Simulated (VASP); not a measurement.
# CaO (Immm) in VASP: notebook

The runs below take CaO through single point, with r2SCAN.

Everything below comes from runs of VASP 6.6.1. Logs are shortened: lines on timing, memory, paths and dates and some standing lists are left out, and cuts for length are marked.

**1. The cell of the first run**

The structure is orthorhombic, space group Immm (No. 71). Conventional cell: a = 3.437 Å, b = 3.489 Å, c = 4.898 Å, α = 90.00°, β = 90.00°, γ = 90.00°. Ca (site symmetry mmm) has 6 O at 2.45 Å within 3.2 Å. O (site symmetry mmm) has 6 Ca at 2.45 Å within 3.2 Å.

**2. Single point, r2SCAN (strain +0.0150 x Voigt [0, 0, 0, 0, 0, 1])**

Input file POSCAR:

```
CaO
1.0
    0.0183675000      2.4490000000      2.4490000000
    2.4490000000      0.0183675000      2.4490000000
    2.4673675000      2.4673675000      0.0000000000
Ca O
1 1
Direct
    0.0000000000      0.0000000000      0.0000000000
    0.5000000000      0.5000000000      0.5000000000
```

Input file INCAR.step1:

```
PREC     = Accurate       # precision mode
ENCUT    = 520            # plane-wave cutoff, eV
ISMEAR   = 0              # smearing method
SIGMA    = 0.05           # smearing width, eV
LREAL    = F              # projectors in reciprocal space
LASPH    = T              # aspherical terms in the spheres
NELM     = 100            # most SCF steps
NBANDS   = 15             # bands
GGA      = PE             # functional
ALGO     = Normal         # electronic algorithm
EDIFF    = 1E-4           # SCF threshold, eV
LWAVE    = T              # write WAVECAR
LCHARG   = F              # write CHGCAR
```

Input file INCAR.step2:

```
PREC     = Accurate       # precision mode
ENCUT    = 520            # plane-wave cutoff, eV
EDIFF    = 1E-6           # SCF threshold, eV
ISMEAR   = 0              # smearing method
SIGMA    = 0.05           # smearing width, eV
LREAL    = F              # projectors in reciprocal space
LASPH    = T              # aspherical terms in the spheres
NELM     = 100            # most SCF steps
ALGO     = Normal         # electronic algorithm
ISIF     = 2              # what is computed and relaxed
LWAVE    = F              # write WAVECAR
LCHARG   = F              # write CHGCAR
METAGGA  = R2SCAN         # meta-GGA
LMIXTAU  = T            
NBANDS   = 15             # bands
ISTART   = 1
```

Input file KPOINTS:

```
regular mesh
0
Gamma
  8 8 8
```

Potentials or basis: VASP PAW PBE potentials, release 64 (Ca_sv, O).

Started as:

```bash
$ cat potpaw_PBE.64/Ca_sv/POTCAR potpaw_PBE.64/O/POTCAR > POTCAR
$ cp INCAR.step1 INCAR
$ mpirun -np 1 vasp_std > vasp.out
$ cp INCAR.step2 INCAR
$ mpirun -np 1 vasp_std > vasp.out
```

OUTCAR:

```text
PREC = Accurate
   ENCUT = 520
   EDIFF = 1E-6
   ISMEAR = 0
   LREAL = F
   LASPH = T
   NELM = 100
   ISIF = 2
   METAGGA = R2SCAN
   ISTART = 1

 ion  position               nearest neighbor table
   1  0.000  0.000  0.000-   2 2.45   2 2.45   2 2.45   2 2.45   2 2.45   2 2.45
   2  0.500  0.500  0.500-   1 2.45   1 2.45   1 2.45   1 2.45   1 2.45   1 2.45

  LATTYP: Found a body centered orthorhombic cell.
 ALAT       =     3.4374334466
 B/A-ratio  =     1.0151133501
 C/A-ratio  =     1.4249003147

  Lattice vectors:

 A1 = (   2.4490000000,   0.0183675000,  -2.4490000000)
 A2 = (  -2.4490000000,  -0.0183675000,  -2.4490000000)
 A3 = (   0.0183675000,   2.4490000000,   2.4490000000)

Analysis of symmetry for initial positions (statically):
=====================================================================
 Subroutine PRICEL returns:
 Original cell was already a primitive cell.

 Routine SETGRP: Setting up the symmetry group for a
 body centered orthorhombic supercell.

 Subroutine GETGRP returns: Found  8 space group operations
 (whereof  8 operations were pure point group operations)
 out of a pool of  8 trial point group operations.

The static configuration has the point symmetry D_2h.

Analysis of symmetry for dynamics (positions and initial velocities):
=====================================================================
 Subroutine PRICEL returns:
 Original cell was already a primitive cell.

 Routine SETGRP: Setting up the symmetry group for a
 body centered orthorhombic supercell.

 Subroutine GETGRP returns: Found  8 space group operations
 (whereof  8 operations were pure point group operations)
 out of a pool of  8 trial point group operations.

The dynamic configuration has the point symmetry D_2h.

 Subroutine INISYM returns: Found  8 space group operations
 (whereof  8 operations are pure point group operations),
 and found     1 'primitive' translations

----------------------------------------------------------------------------------------

                                     Primitive cell

  volume of cell :      29.3746

  direct lattice vectors                    reciprocal lattice vectors
     0.018367500  2.449000000  2.449000000    -0.205707774  0.205707774  0.204164965
     2.449000000  0.018367500  2.449000000     0.205707774 -0.205707774  0.204164965
     2.467367500  2.467367500  0.000000000     0.202645127  0.202645127 -0.204164965

  length of vectors
     3.463457718  3.463457718  3.489384582     0.355407807  0.355407807  0.351871323

  position of ions in fractional coordinates (direct lattice)
     0.000000000  0.000000000  0.000000000
     0.500000000  0.500000000  0.500000000

  ion indices of the primitive-cell ions
   primitive index   ion index
                 1           1
                 2           2

----------------------------------------------------------------------------------------

 KPOINTS: regular mesh

Automatic generation of k-mesh.
 Grid dimensions read from file:
 generate k-points for:    8    8    8

 Generating k-lattice:

  Cartesian coordinates                     Fractional coordinates (reciprocal lattice)
    -0.025713472  0.025713472  0.025520621     0.125000000  0.000000000  0.000000000
     0.025713472 -0.025713472  0.025520621     0.000000000  0.125000000  0.000000000
     0.025330641  0.025330641 -0.025520621     0.000000000  0.000000000  0.125000000

  Length of vectors
     0.044425976  0.044425976  0.043983915

  Shift w.r.t. Gamma in fractional coordinates (k-lattice)
     0.000000000  0.000000000  0.000000000

 Subroutine IBZKPT returns following result:
 ===========================================

 Found     95 irreducible k-points:

 Following reciprocal coordinates:
            Coordinates               Weight
  0.000000  0.000000  0.000000      1.000000
  0.125000  0.000000  0.000000      4.000000
  0.250000  0.000000  0.000000      4.000000
  0.375000  0.000000  0.000000      4.000000
  0.500000  0.000000  0.000000      2.000000
  0.125000  0.125000  0.000000      2.000000
[... 16 lines left out ...]
  0.125000 -0.000000  0.125000      4.000000
  0.250000 -0.000000  0.125000      8.000000
 [... further k-points ...]
   k-points           NKPTS =     95   k-points in BZ     NKDIM =     95   number of bands    NBANDS=     15
   number of dos      NEDOS =    301   number of ions     NIONS =      2
   total plane-waves  NPLWV =  21952
   dimension x,y,z NGX =    28 NGY =   28 NGZ =   28
   dimension x,y,z NGXF=    56 NGYF=   56 NGZF=   56
   ions per type =               1   1
   NGX,Y,Z   is equivalent  to a cutoff of  13.44, 13.44, 13.34 a.u.
   NGXF,Y,Z  is equivalent  to a cutoff of  26.88, 26.88, 26.68 a.u.
 SYSTEM =  unknown system
   PREC   = accura    normal or accurate (medium, high low for compatibility)
   ISTART =      1    job   : 0-new  1-cont  2-samecut
   ICHARG =      0    charge: 1-file 2-atom 10-const
   ISPIN  =      1    spin polarized calculation?
   LNONCOLLINEAR =      F non collinear calculations
   LSORBIT =      F    spin-orbit coupling
   LASPH  =      T    aspherical Exc in radial PAW
   ENCUT  =  520.0 eV  38.22 Ry    6.18 a.u.   6.44  6.44  6.49*2*pi/ulx,y,z
   NELM   =    100;   NELMIN=  2; NELMDL=  0     # of ELM steps
   EDIFF  = 0.1E-05   stopping-criterion for ELM
   LREAL  =      F    real-space projection
   EDIFFG = 0.1E-04   stopping-criterion for IOM
   NSW    =      0    number of steps for IOM
   IBRION =     -1    ionic relax: 0-MD 1-quasi-New 2-CG
   NFREE  =      0    steps in history (QN), initial steepest desc. (CG)
   ISIF   =      2    stress and relaxation
   ISYM   =      2    0-nonsym 1-usesym 2-fastsym
   POTIM  = 0.5000    time-step for ionic-motion
   TEBEG  =    0.0;   TEEND  =   0.0 temperature during run
   PSTRESS=    0.0 pullay stress
   NELECT =      16.0000    total number of electrons
   NUPDOWN=      -1.0000    fix difference up-down
   EMIN   =  10.00;   EMAX   =-10.00  energy-range for DOS
   EFERMI =   0.00;   METHOD = LEGACY
   ISMEAR =     0;   SIGMA  =   0.05  broadening in eV -4-tet -1-fermi 0-gaus
   EFERMI_NEDOS =   21; number of points for ismear=-14 and -15
   IALGO  =     38    algorithm
   IMIX   =      4    mixing-type and parameters
     AMIX     =   0.40;   BMIX     =  1.00
     AMIX_MAG =   1.60;   BMIX_MAG =  1.00
  volume/ion in A,a.u.               =      14.69        99.11
  Fermi-wavevector in a.u.,A,eV,Ry     =   1.336978  2.526522 24.320544  1.787510
  Thomas-Fermi vector in A             =   2.465562
   LORBIT       =      0    0 simple, 1 ext, 2 COOP (PROOUT), +10 PAW based schemes
   METAGGA = R2SCAN    functional components
   LHFCALC =     F    Hartree Fock is set to
   AEXX    =    0.0000 exact exchange contribution
   IVDW    =     0    specifies the selected vdW correction
   LEPSILON=     F    determine dielectric tensor
   LRPA    =     F    only Hartree local field effects (RPA)
 non-spin polarized calculation
 Gauss-broadening in eV      SIGMA  =   0.05
  energy-cutoff  :      520.00
  volume of cell :       29.37
 maximum number of plane-waves:       809
 NGX is ok and might be reduce to    28

 number of electron      16.0000004 magnetization

 Free energy of the ion-electron system (eV)
  ---------------------------------------------------
  ext. energy  EPLUGINS =         0.00000000
  ---------------------------------------------------
  free energy    TOTEN  =       -19.42521189 eV

  energy without entropy =      -19.42521189  energy(sigma->0) =      -19.42521189

 E-fermi :   1.9327     XC(G=0): -10.7789

 val. band max:        1.7348381324   @ k =   0.0000   0.0000   0.0000
 cond. band min:       5.9029407364   @ k =   0.5000   0.5000   0.0000
 fundamental gap:      4.1681026040
 Fermi energy:         1.9327095311

 k-point     1 :       0.0000    0.0000    0.0000
  band No.  band energies     occupation
      1     -37.5952      2.00000
      2     -17.5233      2.00000
      3     -17.5221      2.00000
      4     -17.5208      2.00000
      5     -14.6575      2.00000
      6       1.6843      2.00000
      7       1.7086      2.00000
      8       1.7348      2.00000
      9       6.6716      0.00000
     10       8.3428      0.00000
     11       8.4136      0.00000
     12       8.4853      0.00000
     13       9.9147      0.00000
     14       9.9154      0.00000
     15      17.1070      0.00000

 k-point     2 :       0.1250    0.0000    0.0000
  band No.  band energies     occupation
      1     -37.5835      2.00000
      2     -17.7001      2.00000
      3     -17.5298      2.00000
      4     -17.5272      2.00000
      5     -14.4698      2.00000
      6       1.2278      2.00000
      7       1.4931      2.00000
      8       1.5297      2.00000
      9       7.3401      0.00000
     10       8.4002      0.00000
     11       8.6002      0.00000
     12       8.6962      0.00000
     13      10.2543      0.00000
     14      10.2544      0.00000
     15      17.6604      0.00000

 k-point     3 :       0.2500    0.0000    0.0000
  band No.  band energies     occupation
      1     -37.5552      2.00000
      2     -18.0620      2.00000
      3     -17.5473      2.00000
      4     -17.5424      2.00000
      5     -14.0804      2.00000
      6       0.2844      2.00000
      7       1.0776      2.00000
      8       1.1211      2.00000
      9       8.3966      0.00000
     10       8.8202      0.00000
     11       9.2761      0.00000
     12       9.3758      0.00000
     13      11.0769      0.00000
     14      11.0787      0.00000
     15      17.9068      0.00000
[... 343 lines left out ...]
 k-point    23 :       0.1250   -0.0000    0.1250
  band No.  band energies     occupation
      1     -37.5801      2.00000
      2     -17.7032      2.00000
      3     -17.5494      2.00000
      4     -17.5494      2.00000
      5     -14.4368      2.00000
      6       0.9452      2.00000
      7       1.5968      2.00000
      8       1.5982      2.00000
      9       7.4199      0.00000
     10       7.9053      0.00000
     11       8.9532      0.00000
     12       8.9561      0.00000
     13      10.0601      0.00000
     14      10.6585      0.00000
     15      17.8706      0.00000

 k-point    24 :       0.2500   -0.0000    0.1250
  band No.  band energies     occupation
      1     -37.5573      2.00000
      2     -17.9563      2.00000
      3     -17.5765      2.00000
      4     -17.5599      2.00000
      5     -14.1832      2.00000
      6       0.3395      2.00000
      7       1.2574      2.00000
      8       1.3594      2.00000
      9       7.7012      0.00000
     10       8.4124      0.00000
     11       9.4919      0.00000
     12       9.6213      0.00000
     13      10.5108      0.00000
     14      11.4528      0.00000
     15      18.3847      0.00000

 [... further k-points ...]

------------------------ aborting loop because EDIFF is reached ----------------------------------------

  FORCE on cell =-STRESS in cart. coord.  units (eV):
  Direction    XX          YY          ZZ          XY          YZ          ZX
  --------------------------------------------------------------------------------------
  -------------------------------------------------------------------------------------
  Total       -1.0385438     -1.0385438     -1.0424313     -0.2122182      0.0000000      0.0000000
  in kB      -56.6452474    -56.6452474    -56.8572828    -11.5750085      0.0000000      0.0000000
  external PRESSURE =     -56.7159258 kB  Pullay stress =       0.0000000 kB

 VOLUME and BASIS-vectors are now :
 -----------------------------------------------------------------------------
  energy-cutoff  :      520.00
  volume of cell :       29.37
      direct lattice vectors                 reciprocal lattice vectors
     0.018367500  2.449000000  2.449000000    -0.205707774  0.205707774  0.204164965
     2.449000000  0.018367500  2.449000000     0.205707774 -0.205707774  0.204164965
     2.467367500  2.467367500  0.000000000     0.202645127  0.202645127 -0.204164965

 POSITION                                       TOTAL-FORCE (eV/Angst)
 -----------------------------------------------------------------------------------
      0.00000      0.00000      0.00000         0.000000      0.000000      0.000000
      2.46737      2.46737      2.44900        -0.000000     -0.000000      0.000000
 -----------------------------------------------------------------------------------
    total drift:                                0.000000      0.000000      0.000000

  FREE ENERGIE OF THE ION-ELECTRON SYSTEM (eV)
  ---------------------------------------------------
  free  energy   TOTEN  =       -19.4252118857 eV

  energy  without entropy=      -19.4252118857  energy(sigma->0) =      -19.42521189
```

Wall time 4.1 min (1 thread of Intel Xeon Platinum 8259CL at 2.50GHz (Skylake/Cascade Lake), shared host); peak memory 0.19 GiB.

What came out:

```
Free energy            : -19.4252 eV
Pressure               : -5.7 GPa
Band gap on the k mesh : 4.17 eV (least direct gap 4.54 eV)
```

Caveat: the cell differs from its parent crystal (strain +0.0150 x Voigt [0, 0, 0, 0, 0, 1]); the cell stands under tension; the PAW data sets were made with another functional, which shifts forces and pressure a little.

**3. Single point, r2SCAN (strain +0.0075 x Voigt [0, 0, 0, 0, 0, 1])**

Input file POSCAR:

```
CaO
1.0
    0.0091837500      2.4490000000      2.4490000000
    2.4490000000      0.0091837500      2.4490000000
    2.4581837500      2.4581837500      0.0000000000
Ca O
1 1
Direct
    0.0000000000      0.0000000000      0.0000000000
    0.5000000000      0.5000000000      0.5000000000
```

Input file INCAR.step1:

```
PREC = Accurate
ENCUT = 520
ISMEAR = 0
SIGMA = 0.05
LREAL = False
LASPH = True
NELM = 80
NBANDS = 15
GGA = PE
ALGO = Normal
EDIFF = 1E-4
LWAVE = True
LCHARG = False
```

Input file INCAR.step2:

```
PREC = Accurate
ENCUT = 520
EDIFF = 1E-6
ISMEAR = 0
SIGMA = 0.05
LREAL = False
LASPH = True
NELM = 80
ALGO = Normal
ISIF = 2
LWAVE = False
LCHARG = False
METAGGA = R2SCAN
LMIXTAU = True
NBANDS = 15
ISTART = 1
```

Input file KPOINTS:

```
Automatic mesh
0
Gamma
  8 8 8
```

Potentials or basis: VASP PAW PBE potentials, release 64 (Ca_sv, O).

Started as:

```bash
$ cat potpaw_PBE.64/Ca_sv/POTCAR potpaw_PBE.64/O/POTCAR > POTCAR
$ cp INCAR.step1 INCAR
$ mpirun -np 1 vasp_std > vasp.out
$ cp INCAR.step2 INCAR
$ mpirun -np 1 vasp_std > vasp.out
```

It took 2.8 min on 1 thread of Intel Xeon 8481C, shared host; peak memory 0.2 GiB.

Results (log left out):

```yaml
Free_energy: -19.4263 eV
Pressure: -5.7 GPa
Band_gap_on_the_k_mesh: 4.18 eV (least direct gap 4.56 eV)
```

Stress tensor (GPa, compression positive):
```
-5.67 -0.58  0.00
-0.58 -5.67  0.00
 0.00  0.00 -5.67
```

Levels at points of the mesh, in eV from the valence-band top:
```
           k point  band 4  band 5  band 6  band 7  band 8  band 9  band 10  band 11  band 12  band 13
(0.00, 0.00, 0.00)  -19.24  -16.38   -0.03   -0.01    0.00    4.95     6.66     6.69     6.73     8.19
(0.50, 0.00, 0.00)  -19.29  -15.34   -2.49   -1.13   -1.10    7.42     8.71     8.75     8.76    10.71
(0.50, 0.50, 0.00)  -19.43  -16.16   -1.33   -0.41   -0.38    4.18     8.33     9.29     9.83     9.84
(0.00, 0.00, 0.50)  -19.28  -15.34   -2.49   -1.10   -1.08    7.40     8.68     8.73     8.76    10.70
(0.50, 0.00, 0.50)  -19.43  -16.16   -1.33   -0.40   -0.40    4.18     8.33     9.29     9.83     9.83
```

Caveat: the cell differs from its parent crystal (strain +0.0075 x Voigt [0, 0, 0, 0, 0, 1]); the cell stands under tension; the PAW data sets were made with another functional, which shifts forces and pressure a little. A k mesh can miss the band edges.

**4. Single point, r2SCAN (strain +0.0125 x Voigt [0, 0, 0, 0, 0, 1])**

Input file POSCAR:

```
CaO
1.0
    0.0153062500      2.4490000000      2.4490000000
    2.4490000000      0.0153062500      2.4490000000
    2.4643062500      2.4643062500      0.0000000000
Ca O
1 1
Direct
    0.0000000000      0.0000000000      0.0000000000
    0.5000000000      0.5000000000      0.5000000000
```

INCAR.step1: that of step 3 with these lines changed.

```diff
@@ -6,3 +6,3 @@
 LASPH = True
-NELM = 80
+NELM = 100
 NBANDS = 15
```

INCAR.step2: that of step 3 with these lines changed.

```diff
@@ -2,3 +2,3 @@
 ENCUT = 520
-EDIFF = 1E-6
+EDIFF = 1E-7
 ISMEAR = 0
@@ -7,3 +7,3 @@
 LASPH = True
-NELM = 80
+NELM = 100
 ALGO = Normal
```

KPOINTS is that of step 3.

Started as:

```bash
$ cat potpaw_PBE.64/Ca_sv/POTCAR potpaw_PBE.64/O/POTCAR > POTCAR
$ cp INCAR.step1 INCAR
$ mpirun -np 1 vasp_std > vasp.out
$ cp INCAR.step2 INCAR
$ mpirun -np 1 vasp_std > vasp.out
```

It took 2.9 min on 1 thread of Intel Xeon (Emerald Rapids), shared host; peak memory 0.2 GiB.

It converged, with:

```yaml
Free_energy: -19.4257 eV
Pressure: -5.7 GPa
Band_gap_on_the_k_mesh: 4.17 eV (least direct gap 4.55 eV)
```

Stress tensor (GPa, compression positive):
```
-5.68 -0.96  0.00
-0.96 -5.68  0.00
 0.00  0.00 -5.70
```

Levels at points of the mesh, in eV from the valence-band top:
| k point | band 5 | band 6 | band 7 | band 8 | band 9 | band 10 | band 11 | band 12 |
| --- | --- | --- | --- | --- | --- | --- | --- | --- |
| (0.00, 0.00, 0.00) | -16.39 | -0.04 | -0.02 | 0.00 | 4.94 | 6.62 | 6.68 | 6.74 |
| (0.50, 0.00, 0.00) | -15.35 | -2.49 | -1.15 | -1.11 | 7.41 | 8.69 | 8.74 | 8.77 |
| (0.50, 0.50, 0.00) | -16.17 | -1.34 | -0.43 | -0.38 | 4.17 | 8.32 | 9.28 | 9.82 |
| (0.00, 0.00, 0.50) | -15.34 | -2.50 | -1.11 | -1.07 | 7.39 | 8.65 | 8.72 | 8.75 |
| (0.50, 0.00, 0.50) | -16.17 | -1.34 | -0.41 | -0.41 | 4.17 | 8.32 | 9.28 | 9.82 |

Caveat: the cell differs from its parent crystal (strain +0.0125 x Voigt [0, 0, 0, 0, 0, 1]); the cell stands under tension; the PAW data sets were made with another functional, which shifts forces and pressure a little.

(Continued in part 2 of 2.)
